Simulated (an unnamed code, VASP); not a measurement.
## One calculation of Hf3N4, two programs

```
CELL_PARAMETERS angstrom
-3.38455 0.00000 0.00000
-1.69227 -2.93110 0.00000
-4.23068 -2.44259 16.63105
ATOMIC_POSITIONS crystal
Hf 0.20528 0.20528 0.36717
Hf 0.45528 0.45528 0.86717
Hf 0.01097 0.01097 0.20033
Hf 0.26097 0.26097 0.70033
Hf 0.73313 0.73313 0.53375
Hf 0.48313 0.48313 0.03375
N 0.70603 0.70603 0.96626
N 0.45603 0.45603 0.46626
N 0.89860 0.89860 0.33518
N 0.14860 0.14860 0.83518
N 0.31765 0.31765 0.23232
N 0.56765 0.56765 0.73232
N 0.01022 0.01022 0.60124
N 0.76022 0.76022 0.10124
```

Alike in both runs: task single point; functional PBEsol; k mesh 9 × 9 × 2; occupations gaussian, width 0.05 eV; no spin polarisation.

|  | VASP | unnamed code |
| --- | --- | --- |
| version | VASP 6.6.1 | unnamed code |
| potentials or method | VASP PAW PBE potentials, release 64 (Hf_pv, N), cutoff 600 eV | scalar-relativistic, plane waves, PAW |
| valence electrons in the cell | 100 | 196 |

VASP gave:

| Item | Value |
| --- | --- |
| gap on the k mesh at the Fermi level (eV) | 1.23 |
| least direct gap on the mesh (eV) | 1.35 |
| pressure (GPa) | 18.1 |
| traceless stress, the component that is largest in VASP (GPa) | 19.04 |
| rms of the force components (eV/Å) | 7.538 |

Q: Which values does the unnamed code return?

A: gap on the k mesh at the Fermi level (eV): 1.24; least direct gap on the mesh (eV): 1.39; pressure (GPa): 18.6; traceless stress, the component that is largest in VASP (GPa): 17.41; rms of the force components (eV/Å): 6.982.

VASP's potentials were made for PBE, not for PBEsol. Atom by atom the forces differ by 0.558 eV/Å (rms over components). VASP's potentials hold 100 valence electrons a cell and the unnamed code's 196, so a difference there can come from the potentials and not from the codes.

Spin-orbit coupling is off throughout.

Cost of the runs:

- unnamed code: 104 s of wall time on 2 threads of an Intel Xeon at 2.5 GHz (Skylake/Cascade Lake), started by `dft run input.yaml --threads 2 --pin off --max-ram 5120MiB --backend cpu --events-out ev --progress --plain --runs-dir out`.

Each time is that of a single run on a host shared with other jobs, which can slow it. A time includes anything else that the run computed. The unnamed code was a development build. These times show the scale of the cost.
